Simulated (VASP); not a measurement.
Wanted: the native input for a VASP 6.6.1 run.

| Property | Result |
| --- | --- |
| Task | single point |
| Functional | PBE |
| Potentials or basis | VASP PAW PBE potentials, release 64 (Sc_sv, In_d, Te, Se) |
| Cutoff | 500 eV |
| k mesh | 3 × 3 × 3 |
| Occupations | gaussian, width 0.15 eV |
| Spin | no spin polarisation |
| Dipole correction | no |
| Further INCAR settings | ALGO = Normal; EDIFF = 1e-06; NBANDS = 26 |

The structure of ScInTeSe lies in POSCAR:

```
ScInTeSe
1.0
    0.0000000000      3.0267546808      5.3479521274
    3.0228878847      0.0000000000      5.3479521274
    3.0228878847      3.0267546808      0.0000000000
Sc In Te Se
1 1 1 1
Direct
    0.5000000000      0.5000000000      0.5000000000
    0.7500000000      0.7500000000      0.7500000000
    0.2500000000      0.2500000000      0.2500000000
    0.0000000000      0.0000000000      0.0000000000
```

These files were run (other wordings do the same):

INCAR

```
SYSTEM = ScInTeSe
PREC = Accurate ; ENCUT = 500
EDIFF = 1E-6 ; ISMEAR = 0
SIGMA = 0.15 ; LREAL = .FALSE.
LASPH = .TRUE. ; NELM = 120
ALGO = Normal ; ISIF = 2
LWAVE = .FALSE. ; LCHARG = .FALSE.
GGA = PE ; NBANDS = 26
GGA_COMPAT = .FALSE.
```

KPOINTS

```
regular mesh
0
G
  3 3 3
  0 0 0
```

Potentials or basis: VASP PAW PBE potentials, release 64 (Sc_sv, In_d, Te, Se).

Command:

```sh
$ cat potpaw_PBE.64/Sc_sv/POTCAR potpaw_PBE.64/In_d/POTCAR potpaw_PBE.64/Te/POTCAR potpaw_PBE.64/Se/POTCAR > POTCAR
$ mpirun -np 1 vasp_std > vasp.out
```

It gave:

| Item | Value |
| --- | --- |
| Pressure | -0.2 GPa |
| Band gap on the k mesh | zero (band 18 reaches 6.67 eV, above the bottom of band 19 at 6.65 eV) |

Caveat: the k points lie up to 0.53 Å⁻¹ apart; spin-orbit coupling is left out, which moves the levels of the heavy elements.

It took 83 s on 1 thread of Intel Xeon 8259CL, with other jobs on the host, peak memory 0.26 GiB.
